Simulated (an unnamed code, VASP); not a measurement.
**One calculation of Ti2GaS3, two programs**

The input INCAR:

```
PREC = Accurate ; ENCUT = 520
EDIFF = 1E-6 ; ISMEAR = 0
SIGMA = 0.2 ; LREAL = False
LASPH = True ; NELM = 80
ALGO = Normal ; ISIF = 2
LWAVE = False ; LCHARG = False
GGA = PE ; NBANDS = 67
```

KPOINTS

```
regular mesh
0
Gamma
  6 6 1
```

POSCAR

```
Ti2GaS3
1.0
    3.3253834921      0.0000000000      0.0000000000
   -1.6626917460      2.8798665815      0.0000000000
    0.0000000000      0.0000000000     21.6463466816
Ti Ga S
4 2 6
Direct
    0.0000000000      0.0000000000      0.1742870236
    0.0000000000      1.0000000000      0.6742870236
    0.0000000000      1.0000000000      0.3257129764
    0.0000000000      1.0000000000      0.8257129764
    0.0000000000      0.0000000000      0.0000000000
    1.0000000000      1.0000000000      0.5000000000
    0.3333333333      0.6666666667      0.1056417676
    0.3333333333      0.6666666667      0.6056417676
    0.3333333333      0.6666666667      0.2500000000
    0.3333333333      0.6666666667      0.7500000000
    0.3333333333      0.6666666667      0.3943582324
    0.3333333333      0.6666666667      0.8943582324
```

Input for the unnamed code:

```yaml
crystal:
  lattice:
    - [3.3253834921, 0.0, 0.0]
    - [-1.662691746, 2.8798665815, 0.0]
    - [0.0, 0.0, 21.6463466816]
  atoms:
    - { symbol: Ti, position: [0.0, 0.0, 0.1742870236] }
    - { symbol: Ti, position: [0.0, 1.0, 0.6742870236] }
    - { symbol: Ti, position: [0.0, 1.0, 0.3257129764] }
    - { symbol: Ti, position: [0.0, 1.0, 0.8257129764] }
    - { symbol: Ga, position: [0.0, 0.0, 0.0] }
    - { symbol: Ga, position: [1.0, 1.0, 0.5] }
    - { symbol: S, position: [0.3333333333, 0.6666666667, 0.1056417676] }
    - { symbol: S, position: [0.3333333333, 0.6666666667, 0.6056417676] }
    - { symbol: S, position: [0.3333333333, 0.6666666667, 0.25] }
    - { symbol: S, position: [0.3333333333, 0.6666666667, 0.75] }
    - { symbol: S, position: [0.3333333333, 0.6666666667, 0.3943582324] }
    - { symbol: S, position: [0.3333333333, 0.6666666667, 0.8943582324] }
basis:
  ecutwfc: 420
kpoints:
  mp_grid: { grid: [6, 6, 1] }
hamiltonian:
  xc: pbe
scf:
  occupations: { method: gaussian, width: 0.2 }
  lower_state_search: "off"
output:
  forces: true
  stress: true
  eigenvalues: true
```

Alike in both runs: task single point; functional PBE; k mesh 6 × 6 × 1; occupations gaussian, width 0.2 eV; no spin polarisation.

|  | VASP | unnamed code |
| --- | --- | --- |
| version | VASP 6.6.1 | unnamed code |
| potentials or method | VASP PAW PBE potentials, release 64 (Ti_sv, Ga_d, S) | scalar-relativistic, plane waves, PAW |
| plane-wave cutoff (eV) | 520 | 420 |
| valence electrons in the cell | 110 | 110 |

The unnamed code gave:

| Quantity | Value |
| --- | --- |
| gap on the k mesh at the Fermi level (eV) | none |
| pressure (GPa) | 0.1 |
| traceless stress, the component that is largest in VASP (GPa) | 0.08 |
| rms of the force components (eV/Å) | 0.004 |

**Question.** Which values does VASP return?

**Answer.** gap on the k mesh at the Fermi level (eV): none; pressure (GPa): 0.1; traceless stress, the component that is largest in VASP (GPa): 0.11; rms of the force components (eV/Å): 0.006.

Atom by atom the forces differ by 0.002 eV/Å (rms over components). A gap of «none» marks a metal or a gap that the smearing closes. With one functional, cell and mesh, what is left measures potentials, basis and numerics.

The k mesh is coarse, so the values compare programs but aren't converged.

Cost of the runs:

|  | unnamed code | VASP |
| --- | --- | --- |
| wall time | 8.8 s | not given |
| run on | 1 thread | 1 core |
| processor | Intel Xeon at 2.7 GHz | AMD EPYC 9R45 (Zen 5) |
| launch command | `dft run input.yaml --threads 1 --pin off --max-ram 2560MiB --backend cpu --events-out ev --progress --plain --runs-dir out` | `mpirun -np 1 vasp_std > vasp.out` |

Each run was timed once on a host shared with other jobs, which can slow it. A time includes anything else that the run computed. The unnamed code was a development build.
